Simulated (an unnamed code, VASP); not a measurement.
# CdS in VASP and in the unnamed code

```xyz
2
Lattice="4.2612 0.0000 0.0000 -2.1306 3.6903 0.0000 0.0000 0.0000 5.8042" Properties=species:S:1:pos:R:3 pbc="T T T"
Cd    0.0000    0.0000    2.5695
S     2.1306    1.2301    2.5208
```

Alike in both runs: task relaxation of cell and atoms; functional BLYP; k mesh 7 × 7 × 5; occupations fermi-dirac, width 0.05 eV; no spin polarisation.

|  | VASP | unnamed code |
| --- | --- | --- |
| version | VASP 6.6.1 | unnamed code |
| potentials or method | VASP PAW PBE potentials, release 64 (Cd, S) | unnamed-code PAW |
| plane-wave cutoff (eV) | 600 | 420 |
| valence electrons in the cell | 18 | 26 |

```tsv
	VASP	unnamed code	unnamed code less VASP
gap on the k mesh at the Fermi level, each at its own relaxed structure (eV)	1.33	1.35	+0.015
relaxed volume (Å³/atom)	52.71	57.62	+4.905
relaxed length of the cell vector where the two differ most in proportion (Å)	6.506	7.136	+0.6297
```

VASP's potentials were made for PBE, not for BLYP. One of these differences is far larger than is usual between the two programs; its cause wasn't traced. VASP's potentials hold 18 valence electrons a cell and the unnamed code's 26, so a difference there can come from the potentials and not from the codes.

Noted on VASP's run: the volume moved by over 15 %. Noted on the unnamed code's run: the volume moved by over 15 %; odd divisions of the mesh miss points on the zone boundary, where band edges often lie, so the gap on the mesh can be too wide; the plane-wave basis is chosen anew once the cell has moved, so the energies of steps on either side of that aren't comparable.

How long it took:

- unnamed code: 42 s of wall time on 2 threads of an Arm Neoverse V2, started by `dft run input.yaml --threads 2 --pin off --max-ram 5632MiB --backend cpu --events-out ev --progress --plain --runs-dir out`.

Each time is that of a single run on a shared host, so it is rough. The unnamed code's time covers its whole relaxation, of 14 steps. The unnamed code was a development build. These times show the scale of the cost.
